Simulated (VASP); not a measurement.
# SiBN2: single point with PBE

Crystal: SiBN2.

```
Si B N
1.0
     3.44139    0.00000    0.00000
     0.00000    3.44139    0.00000
     0.00000    0.00000    2.51365
Si B N
1 1 2
Direct
  0.50000 0.50000 0.00000
  0.00000 0.00000 0.00000
  0.00000 0.50000 0.50000
  0.50000 0.00000 0.50000
```

The cell was generated, and may not be a known phase.

* Program: VASP 6.6.1
* Task: single point
* Functional: PBE
* Potentials or basis: VASP PAW PBE potentials, release 64 (Si, B, N)
* Cutoff: 600 eV
* k mesh: 6 × 6 × 6
* Occupations: gaussian, width 0.2 eV
* Spin: no spin polarisation

The pressure is -0.5 GPa and the band gap on the k mesh is zero (an odd number of electrons rules out a gap without spin polarisation).

Levels at points of the mesh, in eV from the Fermi level:
| k point | band 5 | band 6 | band 7 | band 8 | band 9 | band 10 | band 11 | band 12 |
| --- | --- | --- | --- | --- | --- | --- | --- | --- |
| (0.00, 0.00, 0.00) | -4.12 | -2.85 | -2.01 | -2.01 | -0.54 | 0.45 | 6.97 | 6.97 |
| (0.50, 0.00, 0.00) | -6.47 | -6.14 | -1.37 | -1.06 | 2.76 | 3.34 | 3.95 | 6.17 |
| (0.50, 0.50, 0.00) | -0.78 | -0.78 | -0.66 | 0.41 | 2.69 | 2.69 | 5.13 | 5.38 |
| (0.00, 0.00, 0.50) | -5.46 | -5.17 | -1.42 | -1.42 | -0.95 | -0.18 | -0.18 | 2.08 |
| (0.50, 0.00, 0.50) | -5.04 | -4.25 | -3.99 | -2.55 | 0.39 | 0.77 | 1.44 | 2.64 |
| (0.50, 0.50, 0.50) | -8.97 | -8.33 | -4.72 | -4.46 | 0.49 | 1.20 | 6.92 | 6.92 |

Run time: 18 s on 1 thread of Intel Xeon 8259CL, on a shared host, peak memory 0.15 GiB.

Caveat: the k points lie up to 0.42 Å⁻¹ apart, too coarse for converged energies and pressures of a metal.
